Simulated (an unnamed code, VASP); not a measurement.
**Two plane-wave programs on BiC**

The input INCAR:

```
ALGO = Normal
EDIFF = 1E-6
ENCUT = 600
GGA = PE
GGA_COMPAT = False
ISIF = 2
ISMEAR = 0
LASPH = True
LCHARG = False
LREAL = False
LWAVE = False
NBANDS = 16
NELM = 120
PREC = Accurate
SIGMA = 0.1
```

Contents of KPOINTS:

```
k-points
0
Gamma
  6 6 6
```

File POSCAR:

```
BiC
1.0
    0.0000000000      2.6899353926      2.6899353926
    2.6899353926      0.0000000000      2.6899353926
    2.6899353926      2.6899353926      0.0000000000
Bi C
1 1
Direct
    0.0000000000      0.0000000000      0.0000000000
    0.5000000000      0.5000000000      0.5000000000
```

Input for the unnamed code:

```yaml
crystal:
  lattice:
    - [0.0, 2.6899353926, 2.6899353926]
    - [2.6899353926, 0.0, 2.6899353926]
    - [2.6899353926, 2.6899353926, 0.0]
  atoms:
    - { symbol: Bi, position: [0.0, 0.0, 0.0] }
    - { symbol: C, position: [0.5, 0.5, 0.5] }
basis:
  ecutwfc: 420
kpoints:
  mp_grid: { grid: [6, 6, 6] }
hamiltonian:
  xc: pbe
scf:
  occupations: { method: gaussian, width: 0.1 }
  lower_state_search: "off"
output:
  forces: true
  stress: true
  eigenvalues: true
```

Alike in both runs: task single point; functional PBE; k mesh 6 × 6 × 6; occupations gaussian, width 0.1 eV; no spin polarisation.

```csv
,VASP,unnamed code
version,VASP 6.6.1,unnamed code
potentials or method,"VASP PAW PBE potentials, release 64 (Bi_d, C)","scalar-relativistic, plane waves, PAW"
plane-wave cutoff (eV),600,420
valence electrons in the cell,19,19
```

|  | VASP | unnamed code | unnamed code less VASP |
| --- | --- | --- | --- |
| gap on the k mesh at the Fermi level (eV) | none | none | - |
| pressure (GPa) | -10.1 | -10.1 | -0.02 |

A gap of «none» marks a metal or a gap that the smearing closes.

Spin-orbit coupling is off throughout.

How long it took:

- unnamed code: 0.83 s of wall time on 1 thread of an Intel Xeon 6975P-C (Granite Rapids), started by `dft run input.yaml --threads 1 --pin off --max-ram 2560MiB --backend cpu --events-out ev --progress --plain --runs-dir out`.

Each time is that of a single run on a host shared with other jobs, which can slow it. A run may also have computed things that aren't shown. The unnamed code was a development build.
